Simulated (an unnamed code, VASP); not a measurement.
**NaI in VASP and in the unnamed code**

```
Na I
1.0
     0.00000    3.23640    3.23640
     2.87230    0.00000    3.23640
     2.87230    3.23640    0.00000
Na I
1 1
Direct
  0.00000 0.00000 0.00000
  0.50000 0.50000 0.50000
```

Change from the starting cell: strain -0.1125 x Voigt [1, 0, 0, 0, 0, 0], atoms carried along.

Alike in both runs: task single point; functional PBE; k mesh 6 × 6 × 6; occupations gaussian, width 0.05 eV; no spin polarisation.

|  | VASP | unnamed code |
| --- | --- | --- |
| version | VASP 6.6.1 | unnamed code |
| potentials or method | VASP PAW PBE potentials, release 64 (Na_pv, I) | scalar-relativistic, plane waves, PAW |
| plane-wave cutoff (eV) | 500 | 420 |
| valence electrons in the cell | 14 | 26 |

```csv
,VASP,unnamed code,unnamed code less VASP
gap on the k mesh at the Fermi level (eV),3.95,3.96,+0.004
least direct gap on the mesh (eV),3.95,3.96,+0.004
pressure (GPa),4.0,4.0,-0.02
"traceless stress, the component that is largest in VASP (GPa)",4.65,4.62,-0.033
```

VASP's potentials hold 14 valence electrons a cell and the unnamed code's 26, so a difference there can come from the potentials and not from the codes.

Spin-orbit coupling is off throughout.

Time and hardware:

- unnamed code: 1.9 s of wall time on 1 thread of an Arm Neoverse V2, started by `dft run input.yaml --threads 1 --pin off --max-ram 2560MiB --backend cpu --events-out ev --progress --plain --runs-dir out`.

Each time is that of a single run on a host shared with other jobs, which can slow it. A time includes anything else that the run computed. The unnamed code was a development build.
